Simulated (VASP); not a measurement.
# C in VASP: single point with PBEsol

Aim: the single point of C with PBEsol.

Everything below comes from runs of VASP 6.6.1. Logs are shortened: lines on timing, memory, paths and dates and some standing lists are left out, and cuts for length are marked.

### Step 1. The cell of the first run

The cell holds a sheet with vacuum, 2 atoms: a = 2.459 Å, b = 2.459 Å, c = 23.800 Å, α = 90.00°, β = 90.00°, γ = 120.00°.

### Step 2. Single point, PBEsol

The input, INCAR:

```
  PREC = Accurate
  ENCUT = 520
  EDIFF = 1E-6
  ISMEAR = 0
  SIGMA = 0.03
  LREAL = False
  LASPH = True
  NELM = 120
  ALGO = Normal
  ISIF = 2
  LWAVE = False
  LCHARG = False
  LDIPOL = True
  IDIPOL = 3
  DIPOL = 0.5 0.5 0.294
  GGA = PS
  NBANDS = 11
  GGA_COMPAT = False
  NELMDL = -8
```

The input, KPOINTS:

```
regular mesh
0
Gamma
  18 18 1
```

The input, POSCAR:

```
C
1.0
    2.4586883956      0.0000000000      0.0000000000
   -1.2293441978      2.1292866106      0.0000000000
    0.0000000000      0.0000000000     23.8000000000
C
2
Direct
    0.3333333333      0.6666666667      0.2941176471
    0.6666666667      0.3333333333      0.2941176471
```

Potentials or basis: VASP PAW PBE potentials, release 64 (C).

Started as:

```sh
> cat potpaw_PBE.64/C/POTCAR > POTCAR
> mpirun -np 1 vasp_std > vasp.out
```

OUTCAR:

```text
PREC = Accurate
   ENCUT = 520
   EDIFF = 1E-6
   ISMEAR = 0
   LREAL = False
   LASPH = True
   NELM = 120
   ISIF = 2
   GGA = PS
   NELMDL = -8

 ion  position               nearest neighbor table
   1  0.333  0.667  0.294-   2 1.42   2 1.42   2 1.42
   2  0.667  0.333  0.294-   1 1.42   1 1.42   1 1.42

  LATTYP: Found a hexagonal cell.
 ALAT       =     2.4586883956
 C/A-ratio  =     9.6799578355

  Lattice vectors:

 A1 = (   2.4586883956,   0.0000000000,   0.0000000000)
 A2 = (  -1.2293441978,   2.1292866106,   0.0000000000)
 A3 = (   0.0000000000,   0.0000000000,  23.8000000000)

Analysis of symmetry for initial positions (statically):
=====================================================================
 Subroutine PRICEL returns:
 Original cell was already a primitive cell.

 Routine SETGRP: Setting up the symmetry group for a
 hexagonal supercell.

 Subroutine GETGRP returns: Found 24 space group operations
 (whereof 12 operations were pure point group operations)
 out of a pool of 24 trial point group operations.

The static configuration has the point symmetry C_6v.
 The point group associated with its full space group is D_6h.

Analysis of symmetry for dynamics (positions and initial velocities):
=====================================================================
 Subroutine PRICEL returns:
 Original cell was already a primitive cell.

 Routine SETGRP: Setting up the symmetry group for a
 hexagonal supercell.

 Subroutine GETGRP returns: Found 24 space group operations
 (whereof 12 operations were pure point group operations)
 out of a pool of 24 trial point group operations.

The dynamic configuration has the point symmetry C_6v.
 The point group associated with its full space group is D_6h.

 Subroutine INISYM returns: Found 24 space group operations
 (whereof 12 operations are pure point group operations),
 and found     1 'primitive' translations

----------------------------------------------------------------------------------------

                                     Primitive cell

  volume of cell :     124.5990

  direct lattice vectors                    reciprocal lattice vectors
     2.458688396  0.000000000  0.000000000     0.406720917  0.234820431  0.000000000
    -1.229344198  2.129286611  0.000000000     0.000000000  0.469640862  0.000000000
     0.000000000  0.000000000 23.800000000     0.000000000  0.000000000  0.042016807

  length of vectors
     2.458688396  2.458688396 23.800000000     0.469640862  0.469640862  0.042016807

  position of ions in fractional coordinates (direct lattice)
     0.333333333  0.666666667  0.294117647
     0.666666667  0.333333333  0.294117647

  ion indices of the primitive-cell ions
   primitive index   ion index
                 1           1
                 2           2

----------------------------------------------------------------------------------------

 KPOINTS: regular mesh

Automatic generation of k-mesh.
 Grid dimensions read from file:
 generate k-points for:   18   18    1

 Generating k-lattice:

  Cartesian coordinates                     Fractional coordinates (reciprocal lattice)
     0.022595607  0.013045580  0.000000000     0.055555556  0.000000000  0.000000000
     0.000000000  0.026091159  0.000000000     0.000000000  0.055555556  0.000000000
     0.000000000  0.000000000  0.042016807     0.000000000  0.000000000  1.000000000

  Length of vectors
     0.026091159  0.026091159  0.042016807

  Shift w.r.t. Gamma in fractional coordinates (k-lattice)
     0.000000000  0.000000000  0.000000000

 Subroutine IBZKPT returns following result:
 ===========================================

 Found     37 irreducible k-points:

 Following reciprocal coordinates:
            Coordinates               Weight
  0.000000  0.000000  0.000000      1.000000
  0.055556  0.000000  0.000000      6.000000
  0.111111  0.000000  0.000000      6.000000
  0.166667  0.000000  0.000000      6.000000
  0.222222 -0.000000  0.000000      6.000000
  0.277778 -0.000000  0.000000      6.000000
[... 16 lines left out ...]
  0.333333  0.111111  0.000000     12.000000
  0.388889  0.111111  0.000000     12.000000
 [... further k-points ...]
   k-points           NKPTS =     37   k-points in BZ     NKDIM =     37   number of bands    NBANDS=     11
   number of dos      NEDOS =    301   number of ions     NIONS =      2
   total plane-waves  NPLWV =  58320
   dimension x,y,z NGX =    18 NGY =   18 NGZ =  180
   dimension x,y,z NGXF=    36 NGYF=   36 NGZF=  360
   ions per type =               2
   NGX,Y,Z   is equivalent  to a cutoff of  12.17, 12.17, 12.57 a.u.
   NGXF,Y,Z  is equivalent  to a cutoff of  24.34, 24.34, 25.15 a.u.
 SYSTEM =  unknown system
   PREC   = accura    normal or accurate (medium, high low for compatibility)
   ISTART =      0    job   : 0-new  1-cont  2-samecut
   ICHARG =      2    charge: 1-file 2-atom 10-const
   ISPIN  =      1    spin polarized calculation?
   LNONCOLLINEAR =      F non collinear calculations
   LSORBIT =      F    spin-orbit coupling
   LASPH  =      T    aspherical Exc in radial PAW
   ENCUT  =  520.0 eV  38.22 Ry    6.18 a.u.   4.57  4.57 44.25*2*pi/ulx,y,z
   NELM   =    120;   NELMIN=  2; NELMDL= -8     # of ELM steps
   EDIFF  = 0.1E-05   stopping-criterion for ELM
   LREAL  =      F    real-space projection
   EDIFFG = 0.1E-04   stopping-criterion for IOM
   NSW    =      0    number of steps for IOM
   IBRION =     -1    ionic relax: 0-MD 1-quasi-New 2-CG
   NFREE  =      0    steps in history (QN), initial steepest desc. (CG)
   ISIF   =      2    stress and relaxation
   ISYM   =      2    0-nonsym 1-usesym 2-fastsym
   POTIM  = 0.5000    time-step for ionic-motion
   TEBEG  =    0.0;   TEEND  =   0.0 temperature during run
   PSTRESS=    0.0 pullay stress
   NELECT =       8.0000    total number of electrons
   NUPDOWN=      -1.0000    fix difference up-down
   EMIN   =  10.00;   EMAX   =-10.00  energy-range for DOS
   EFERMI =   0.00;   METHOD = LEGACY
   ISMEAR =     0;   SIGMA  =   0.03  broadening in eV -4-tet -1-fermi 0-gaus
   EFERMI_NEDOS =   21; number of points for ismear=-14 and -15
   IALGO  =     38    algorithm
   IMIX   =      4    mixing-type and parameters
     AMIX     =   0.40;   BMIX     =  1.00
     AMIX_MAG =   1.60;   BMIX_MAG =  1.00
  volume/ion in A,a.u.               =      62.30       420.42
  Fermi-wavevector in a.u.,A,eV,Ry     =   0.655541  1.238793  5.846889  0.429734
  Thomas-Fermi vector in A             =   1.726450
   LORBIT       =      0    0 simple, 1 ext, 2 COOP (PROOUT), +10 PAW based schemes
   GGA     = PS    functional components
   LHFCALC =     F    Hartree Fock is set to
   AEXX    =    0.0000 exact exchange contribution
   IVDW    =     0    specifies the selected vdW correction
   LEPSILON=     F    determine dielectric tensor
   LRPA    =     F    only Hartree local field effects (RPA)
 non-spin polarized calculation
 Gauss-broadening in eV      SIGMA  =   0.03
  energy-cutoff  :      520.00
  volume of cell :      124.60
 maximum number of plane-waves:      3406
   NGX =  9   NGY =  9   NGZ = 89

 dipolmoment           0.000000      0.000000     -0.000000 electrons x Angstroem

 number of electron       7.9999997 magnetization

 dipolmoment           0.000000      0.000000      0.000001 electrons x Angstroem

 Free energy of the ion-electron system (eV)
  ---------------------------------------------------
  ext. energy  EPLUGINS =         0.00000000
  ---------------------------------------------------
  free energy    TOTEN  =       -19.28209581 eV

  energy without entropy =      -19.28188685  energy(sigma->0) =      -19.28199133

 E-fermi :  -3.0345     XC(G=0):  -1.8186

 val. band max:       -3.0344753430   @ k =   0.3333   0.3333   0.0000
 cond. band min:      -3.0344753380   @ k =   0.3333   0.3333   0.0000
 fundamental gap:      0.0000000050
 Fermi energy:        -3.0344753406

 k-point     1 :       0.0000    0.0000    0.0000
  band No.  band energies     occupation
      1     -22.5901      2.00000
      2     -10.7433      2.00000
      3      -6.0373      2.00000
      4      -6.0373      2.00000
      5       0.3434      0.00000
      6       1.1225      0.00000
      7       1.3633      0.00000
      8       1.9680      0.00000
      9       2.2880      0.00000
     10       3.4195      0.00000
     11       3.8488      0.00000

 k-point     2 :       0.0556    0.0000    0.0000
  band No.  band energies     occupation
      1     -22.5167      2.00000
      2     -10.6553      2.00000
      3      -6.3359      2.00000
      4      -6.1966      2.00000
      5       0.4427      0.00000
      6       1.2236      0.00000
      7       1.4655      0.00000
      8       2.0695      0.00000
      9       2.3894      0.00000
     10       3.5204      0.00000
     11       3.9489      0.00000

 k-point     3 :       0.1111    0.0000    0.0000
  band No.  band energies     occupation
      1     -22.2970      2.00000
      2     -10.3922      2.00000
      3      -7.1564      2.00000
      4      -6.6191      2.00000
      5       0.7408      0.00000
      6       1.5267      0.00000
      7       1.7722      0.00000
      8       2.3740      0.00000
      9       2.6937      0.00000
     10       3.8229      0.00000
     11       4.2489      0.00000

 k-point     4 :       0.1667    0.0000    0.0000
  band No.  band energies     occupation
      1     -21.9318      2.00000
      2      -9.9572      2.00000
      3      -8.3356      2.00000
      4      -7.1866      2.00000
      5       1.2374      0.00000
      6       2.0310      0.00000
      7       2.2832      0.00000
      8       2.8810      0.00000
      9       3.2006      0.00000
     10       4.3256      0.00000
     11       4.7435      0.00000

 k-point     5 :       0.2222   -0.0000    0.0000
  band No.  band energies     occupation
      1     -21.4232      2.00000
      2      -9.7167      2.00000
      3      -9.3566      2.00000
      4      -7.7889      2.00000
      5       1.9318      0.00000
      6       2.7331      0.00000
      7       2.9987      0.00000
      8       3.5874      0.00000
      9       3.9091      0.00000
     10       4.9447      0.00000
     11       5.1242      0.00000
[... 211 lines left out ...]
 k-point    21 :       0.2222    0.1111    0.0000
  band No.  band energies     occupation
      1     -20.5595      2.00000
      2     -11.1740      2.00000
      3      -9.1809      2.00000
      4      -8.3504      2.00000
      5       3.1218      0.00000
      6       3.1820      0.00000
      7       3.9517      0.00000
      8       4.2254      0.00000
      9       4.8063      0.00000
     10       5.1260      0.00000
     11       6.1073      0.00000

 k-point    22 :       0.2778    0.1111    0.0000
  band No.  band energies     occupation
      1     -19.7778      2.00000
      2     -12.5686      2.00000
      3      -9.6939      2.00000
      4      -7.4683      2.00000
      5       1.7248      0.00000
      6       4.2047      0.00000
      7       5.0425      0.00000
      8       5.3488      0.00000
      9       5.9143      0.00000
     10       5.9371      0.00000
     11       6.2646      0.00000

 k-point    23 :       0.3333    0.1111    0.0000
  band No.  band energies     occupation
      1     -18.8709      2.00000
      2     -13.9535      2.00000
      3     -10.0659      2.00000
      4      -6.5035      2.00000
      5       0.3013      0.00000
      6       5.4507      0.00000
      7       5.8218      0.00000
      8       6.3231      0.00000
      9       6.6795      0.00000
     10       7.2165      0.00000
     11       7.5657      0.00000

 k-point    24 :       0.3889    0.1111    0.0000
  band No.  band energies     occupation
      1     -17.8662      2.00000
      2     -15.2590      2.00000
      3     -10.2914      2.00000
      4      -5.5930      2.00000
      5      -0.9028      0.00000
      6       5.6702      0.00000
      7       6.9501      0.00000
      8       7.7557      0.00000
      9       8.2110      0.00000
     10       8.6934      0.00000
     11       9.0773      0.00000

 [... further k-points ...]

------------------------ aborting loop because EDIFF is reached ----------------------------------------

 vacuum level on the upper side and lower side of the slab       (xc-potential included)        -0.010        -0.010

  FORCE on cell =-STRESS in cart. coord.  units (eV):
  Direction    XX          YY          ZZ          XY          YZ          ZX
  --------------------------------------------------------------------------------------
  -------------------------------------------------------------------------------------
  Total        0.1227330      0.1227330     -0.0103661      0.0000000     -0.0000000      0.0000000
  in kB        1.5781832      1.5781832     -0.1332947      0.0000000     -0.0000000      0.0000000
  external PRESSURE =       1.0076905 kB  Pullay stress =       0.0000000 kB

 VOLUME and BASIS-vectors are now :
 -----------------------------------------------------------------------------
  energy-cutoff  :      520.00
  volume of cell :      124.60
      direct lattice vectors                 reciprocal lattice vectors
     2.458688396  0.000000000  0.000000000     0.406720917  0.234820431  0.000000000
    -1.229344198  2.129286611  0.000000000     0.000000000  0.469640862  0.000000000
     0.000000000  0.000000000 23.800000000     0.000000000  0.000000000  0.042016807

 POSITION                                       TOTAL-FORCE (eV/Angst)
 -----------------------------------------------------------------------------------
     -0.00000      1.41952      7.00000        -0.000000      0.000000      0.000000
      1.22934      0.70976      7.00000         0.000000      0.000000      0.000000
 -----------------------------------------------------------------------------------
    total drift:                                0.000000      0.000000      0.000006

  FREE ENERGIE OF THE ION-ELECTRON SYSTEM (eV)
  ---------------------------------------------------
  free  energy   TOTEN  =       -19.2820958107 eV

  energy  without entropy=      -19.2818868516  energy(sigma->0) =      -19.28199133

 vacuum level on the upper side and lower side of the slab         1.258         1.258
```

Run time: 61 s. Hardware: 1 thread of Intel Xeon (Emerald Rapids), shared host; peak memory 0.23 GiB.

What came out:

| Property | Result |
| --- | --- |
| Free energy | -19.2821 eV |
| Band gap on the k mesh | zero (filled and empty bands touch) |

Caveat: the PAW data sets were made with another functional, which shifts forces and pressure a little.
